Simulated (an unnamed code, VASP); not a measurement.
## Two plane-wave programs on HfB

INCAR

```
ALGO     = Normal         # electronic algorithm
EDIFF    = 1E-6           # SCF threshold, eV
ENCUT    = 520            # plane-wave cutoff, eV
GGA      = PE             # functional
ISIF     = 2              # what is computed and relaxed
ISMEAR   = 0              # smearing method
LASPH    = T              # aspherical terms in the spheres
LCHARG   = F              # write CHGCAR
LREAL    = F              # projectors in reciprocal space
LWAVE    = F              # write WAVECAR
NBANDS   = 14             # bands
NELM     = 60             # most SCF steps
PREC     = Accurate       # precision mode
SIGMA    = 0.15           # smearing width, eV
```

The input KPOINTS:

```
k-points
0
Gamma
  16 16 16
```

POSCAR

```
HfB
1.0
    0.0000000000      2.4168788130      2.4168788130
    2.5860603299      0.0000000000      2.4168788130
    2.5860603299      2.4168788130      0.0000000000
Hf B
1 1
Direct
    0.5000000000      0.5000000000      0.5000000000
    0.0000000000      0.0000000000      0.0000000000
```

Input for the unnamed code:

```yaml
crystal:
  lattice:
    - [0.0, 2.416878813, 2.416878813]
    - [2.5860603299, 0.0, 2.416878813]
    - [2.5860603299, 2.416878813, 0.0]
  atoms:
    - { symbol: Hf, position: [0.5, 0.5, 0.5] }
    - { symbol: B, position: [0.0, 0.0, 0.0] }
basis:
  ecutwfc: 520.0
kpoints:
  mp_grid: { grid: [16, 16, 16] }
hamiltonian:
  xc: pbe
scf:
  occupations: { method: gaussian, width: 0.15 }
output:
  forces: true
  stress: true
  eigenvalues: true
```

Change from the starting cell: mode 4 frozen in at +0.000 Å, normal strain along x +0.0700.

Alike in both runs: task single point; functional PBE; k mesh 16 × 16 × 16; occupations gaussian, width 0.15 eV; no spin polarisation.

|  | VASP | unnamed code |
| --- | --- | --- |
| version | VASP 6.6.1 | unnamed code |
| potentials or method | VASP PAW PBE potentials, release 64 (Hf_pv, B) | scalar-relativistic, plane waves, PAW |
| plane-wave cutoff (eV) | 520 | 520 |
| valence electrons in the cell | 13 | 29 |

```tsv
	VASP	unnamed code	unnamed code less VASP
gap on the k mesh at the Fermi level (eV)	none	none	-
pressure (GPa)	-9.0	-8.8	+0.16
traceless stress, the component that is largest in VASP (GPa)	-10.92	-10.83	+0.086
```

A gap of «none» marks a metal or a gap that the smearing closes. VASP's potentials hold 13 valence electrons a cell and the unnamed code's 29, so a difference there can come from the potentials and not from the codes.

Neither program's run includes spin-orbit coupling.

Time and hardware:

|  | unnamed code | VASP |
| --- | --- | --- |
| wall time | 14 s | not given |
| run on | 1 thread | 1 core |
| processor | Arm Neoverse V1 | Intel Xeon 6975P-C (Granite Rapids) |
| launch command | `dft run input.yaml --threads 1 --pin off --max-ram 2048MiB --backend cpu --events-out ev --progress --plain --runs-dir out` | `mpirun -np 1 vasp_std > vasp.out` |

Each run was timed once on a host shared with other jobs, which can slow it. A run may also have computed things that aren't shown. The unnamed code was a development build.
